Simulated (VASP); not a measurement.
# CdS (P6_3mc) in VASP: notebook, part 2 of 2

VASP 6.6.1. The steps go on from the part before.

### Step 3. Vibrations by perturbation theory, LDA

This run uses another cell than the first one, of 21.28 Å³/atom.

File INCAR:

```
SYSTEM = CdS
  PREC = Accurate
  ENCUT = 520
  EDIFF = 1E-8
  ISMEAR = 0
  SIGMA = 0.01
  LREAL = .FALSE.
  LASPH = .TRUE.
  NELM = 60
  ALGO = Normal
  ISIF = 2
  LWAVE = .FALSE.
  LCHARG = .FALSE.
  NBANDS = 26
  IBRION = 8
  NSW = 1
```

File KPOINTS:

```
Automatic mesh
0
G
  6 6 4
  0 0 0
```

File POSCAR:

```
CdS
1.0
    3.9149901870      0.0000000000      0.0000000000
   -1.9574950935      3.3904809575      0.0000000000
    0.0000000000      0.0000000000      6.4140523839
Cd S
2 2
Direct
    0.3333333333      0.6666666667      0.0003941765
    0.6666666667      0.3333333333      0.5003941765
    0.3333333333      0.6666666667      0.3746058235
    0.6666666667      0.3333333333      0.8746058235
```

Potentials or basis: VASP PAW LDA potentials, release 64 (Cd, S).

The run is started by

```console
$ cat potpaw_LDA.64/Cd/POTCAR potpaw_LDA.64/S/POTCAR > POTCAR
$ mpirun -np 1 vasp_std > vasp.out
```

OUTCAR:

```text
SYSTEM = CdS
   PREC = Accurate
   ENCUT = 520
   EDIFF = 1E-8
   ISMEAR = 0
   LREAL = .FALSE.
   LASPH = .TRUE.
   NELM = 60
   ISIF = 2
   IBRION = 8
   NSW = 1

 ion  position               nearest neighbor table
   1  0.333  0.667  0.000-   4 2.40   4 2.40   4 2.40   3 2.40
   2  0.667  0.333  0.500-   3 2.40   3 2.40   3 2.40   4 2.40
   3  0.333  0.667  0.375-   2 2.40   2 2.40   2 2.40   1 2.40
   4  0.667  0.333  0.875-   1 2.40   1 2.40   1 2.40   2 2.40

  LATTYP: Found a hexagonal cell.
 ALAT       =     3.9149901870
 C/A-ratio  =     1.6383316631

  Lattice vectors:

 A1 = (   3.9149901870,   0.0000000000,   0.0000000000)
 A2 = (  -1.9574950935,   3.3904809575,   0.0000000000)
 A3 = (   0.0000000000,   0.0000000000,   6.4140523839)

Analysis of symmetry for initial positions (statically):
=====================================================================
 Subroutine PRICEL returns:
 Original cell was already a primitive cell.

 Routine SETGRP: Setting up the symmetry group for a
 hexagonal supercell.

 Subroutine GETGRP returns: Found 12 space group operations
 (whereof  6 operations were pure point group operations)
 out of a pool of 24 trial point group operations.

The static configuration has the point symmetry C_3v.
 The point group associated with its full space group is C_6v.
[... 828 lines left out ...]
  free energy    TOTEN  =        -0.12279228 eV

  energy without entropy =       -0.12279228

------------------------ aborting loop because EDIFF is reached ----------------------------------------

 INTERNAL STRAIN TENSOR  FOR ION    3  DIRECTION 3   (eV/Angst):
 -----------------------------------------------------------------------------
     7.84575  0.00000  0.00000
     0.00000  7.84575 -0.00000
     0.00000  0.00000-14.99754

 INTERNAL STRAIN TENSOR FOR ION    4 for displacements in x,y,z  (eV/Angst):
          X           Y           Z          XY          YZ          ZX
  --------------------------------------------------------------------------------
  x     0.00000     0.00000     0.00000    12.07454     0.00000     7.85363
  y    12.07454   -12.07454    -0.00000     0.00000     7.49107    -0.00000
  z     7.84575     7.84575   -14.99754     0.00000     0.00000     0.00000

 SECOND DERIVATIVES (NOT SYMMETRIZED)
 ------------------------------------
               1X          1Y          1Z          2X          2Y          2Z          3X          3Y          3Z          4X          4Y          4Z
  1X    -8.450347   -0.000000    0.000000   -0.041280    0.000000    0.000000   -0.316520    0.000000    0.000000    8.808148    0.000000    0.000000
  1Y     0.000000   -8.450347    0.000000    0.000000   -0.041280    0.000000   -0.000000   -0.316520    0.000000    0.000000    8.808148    0.000000
  1Z    -0.000000   -0.000000  -10.325431    0.000000    0.000000    1.929926    0.000000   -0.000000    7.057867    0.000000    0.000000    1.337637
  2X    -0.041280    0.000000    0.000000   -8.450347   -0.000000    0.000000    8.808148    0.000000    0.000000   -0.316520    0.000000    0.000000
  2Y     0.000000   -0.041280   -0.000000    0.000000   -8.450347   -0.000000    0.000000    8.808148    0.000000    0.000000   -0.316520    0.000000
  2Z     0.000000    0.000000    1.929926    0.000000    0.000000  -10.325431    0.000000   -0.000000    1.337637    0.000000    0.000000    7.057867
  3X    -0.307989   -0.000000    0.000000    8.812861   -0.000000    0.000000   -9.135470    0.000000    0.000000    0.630599   -0.000000    0.000000
  3Y     0.000000   -0.307989    0.000000    0.000000    8.812861    0.000000    0.000000   -9.135470    0.000000   -0.000000    0.630599    0.000000
  3Z    -0.000000    0.000000    7.059797   -0.000000    0.000000    1.340493    0.000000    0.000000  -11.799643    0.000000    0.000000    3.399352
  4X     8.812861   -0.000000    0.000000   -0.307989    0.000000    0.000000    0.630599   -0.000000    0.000000   -9.135470    0.000000    0.000000
  4Y     0.000000    8.812861    0.000000    0.000000   -0.307989    0.000000    0.000000    0.630599   -0.000000   -0.000000   -9.135470    0.000000
  4Z     0.000000   -0.000000    1.340493    0.000000   -0.000000    7.059797    0.000000    0.000000    3.399352    0.000000    0.000000  -11.799643

 Eigenvectors and eigenvalues of the dynamical matrix
 ----------------------------------------------------

   1 f  =   11.025222 THz    69.273513 2PiTHz  367.761820 cm-1    45.596634 meV
             X         Y         Z           dx          dy          dz
     -0.000000  2.260321  0.002528     0.000000   -0.000000    0.168474
      1.957495  1.130160  3.209554    -0.000000    0.000000   -0.168474
     -0.000000  2.260321  2.402741     0.000000   -0.000000   -0.686743
      1.957495  1.130160  5.609768    -0.000000    0.000000    0.686743
[... 71 lines left out ...]
  12 f/i=    0.443167 THz     2.784501 2PiTHz   14.782461 cm-1     1.832791 meV
             X         Y         Z           dx          dy          dz
     -0.000000  2.260321  0.002528     0.632716   -0.020926   -0.000000
      1.957495  1.130160  3.209554    -0.632716    0.020926   -0.000000
     -0.000000  2.260321  2.402741    -0.314839    0.010413   -0.000000
      1.957495  1.130160  5.609768     0.314839   -0.010413   -0.000000

--------------------------------------------------------------------------------------------------------

 ELASTIC MODULI CONTR FROM IONIC RELAXATION (kBar)
 Direction    XX          YY          ZZ          XY          YZ          ZX
 --------------------------------------------------------------------------------
 XX        -819.4997    267.6751    527.3302     -0.0000     -0.0000     -0.0000
 YY         267.6751   -819.4997    527.3302      0.0000      0.0000     -0.0000
 ZZ         527.3302    527.3302  -1007.8460     -0.0000      0.0000      0.0000
 XY          -0.0000      0.0000     -0.0000   -543.5874     -0.0000     -0.0000
 YZ          -0.0000      0.0000      0.0000     -0.0000   -260.8524     -0.0000
 ZX          -0.0000     -0.0000      0.0000     -0.0000     -0.0000   -264.3591
 --------------------------------------------------------------------------------
```

OSZICAR:

```text
N       E                     dE             d eps       ncg     rms          rms(c)
DAV:   1     0.262203610559E+03    0.26220E+03   -0.17941E+04  1092   0.131E+03
DAV:   2    -0.169766826623E+01   -0.26390E+03   -0.25426E+03  1168   0.335E+02
DAV:   3    -0.154044037989E+02   -0.13707E+02   -0.13622E+02  1328   0.785E+01
[... 74 lines left out ...]
RMM:   9    -0.122792388454E+00   -0.22015E-06   -0.19568E-08  2129   0.951E-05    0.349E-05
RMM:  10    -0.122792247848E+00    0.14061E-06   -0.16736E-08  2145   0.278E-05    0.130E-05
RMM:  11    -0.122792266502E+00   -0.18654E-07   -0.64707E-08  2151   0.128E-05    0.487E-06
RMM:  12    -0.122792286118E+00   -0.19615E-07   -0.43221E-08  1937   0.705E-06    0.128E-06
RMM:  13    -0.122792282372E+00    0.37458E-08    0.12604E-08  1485   0.553E-06    0.443E-07
 Linear response finished
```

stdout:

```text
POSCAR found type information on POSCAR CdS
 POSCAR found :  2 types and       4 ions
 scaLAPACK will be used
 LDA part: xc-table for (Slater(with rela. corr.)+CA(PZ))
 , standard interpolation
 POSCAR, INCAR and KPOINTS ok, starting setup
 FFT: planning ... GRIDC
 FFT: planning ... GRID_SOFT
 FFT: planning ... GRID
 WAVECAR not read
 entering main loop
 Linear response reoptimize wavefunctions to high precision
 Linear response DOF=           4
 Linear response progress:
 first order change of Fermi-energy   0.79815E-05
 force on displaced ion       1 direction 1 :  -8.450   0.001  -0.000
 Linear response progress:
 first order change of Fermi-energy   0.61310E+00
 force on displaced ion       1 direction 3 :  -0.000   0.000 -10.325
 Linear response progress:
 first order change of Fermi-energy  -0.28824E-04
 force on displaced ion       3 direction 1 :  -9.135  -0.000   0.000
 Linear response progress:
 first order change of Fermi-energy  -0.61318E+00
 force on displaced ion       3 direction 3 :  -0.000   0.000 -11.800
 Linear response finished
```

Run time: 12 min. Hardware: 1 thread of Intel Xeon 6975P-C (Granite Rapids), shared host; peak memory 0.44 GiB.

What came out:

```yaml
Highest_phonon_frequency_at_Γ_LO-TO_splitting_left_out: 368 cm⁻¹
```

Phonon frequencies in cm⁻¹ (negative: imaginary):
```
              q point                                frequencies
(0.000, 0.000, 0.000)  -15 -15 0 0 0 153 303 304 304 322 322 368
```

Caveat: the cell stands under pressure or tension, which shifts response properties; some modes are imaginary.
